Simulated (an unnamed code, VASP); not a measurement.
One calculation of TiInP, two programs

```xyz
3
Lattice="4.1301 0.0000 0.0000 -2.0650 3.5767 0.0000 0.0000 0.0000 5.0105" Properties=species:S:1:pos:R:3 pbc="T T T"
Ti    2.0650    1.1922    2.5052
In    0.0000    0.0000    0.0000
P     0.0000    2.3845    2.5052
```

Change from the starting cell: species swapped into the BaAlSi type (P-6m2, No. 187).

Alike in both runs: task single point; functional PBE; k mesh 6 × 6 × 4; occupations gaussian, width 0.1 eV; no spin polarisation.

|  | VASP | unnamed code |
| --- | --- | --- |
| version | VASP 6.6.1 | unnamed code |
| potentials or method | VASP PAW PBE potentials, release 64 (Ti_sv, In_d, P) | scalar-relativistic, plane waves, PAW |
| plane-wave cutoff (eV) | 520 | 420 |
| valence electrons in the cell | 30 | 30 |

```csv
,VASP,unnamed code,unnamed code less VASP
gap on the k mesh at the Fermi level (eV),none,none,-
pressure (GPa),-4.0,-3.9,+0.01
"traceless stress, the component that is largest in VASP (GPa)",-3.41,-3.39,+0.028
```

A gap of «none» marks a metal or a gap that the smearing closes.

Cost of the runs:

|  | VASP | unnamed code |
| --- | --- | --- |
| wall time | not given | 2.5 s |
| run on | 1 core | 1 thread |
| processor | virtual AMD Turin | Arm Neoverse V2 |
| launch command | `mpirun -np 1 vasp_std > vasp.out` | `dft run input.yaml --threads 1 --pin off --max-ram 2048MiB --backend cpu --events-out ev --progress --plain --runs-dir out` |

Each time is that of a single run on a shared host, so it is rough. A time includes anything else that the run computed. The unnamed code was a development build.
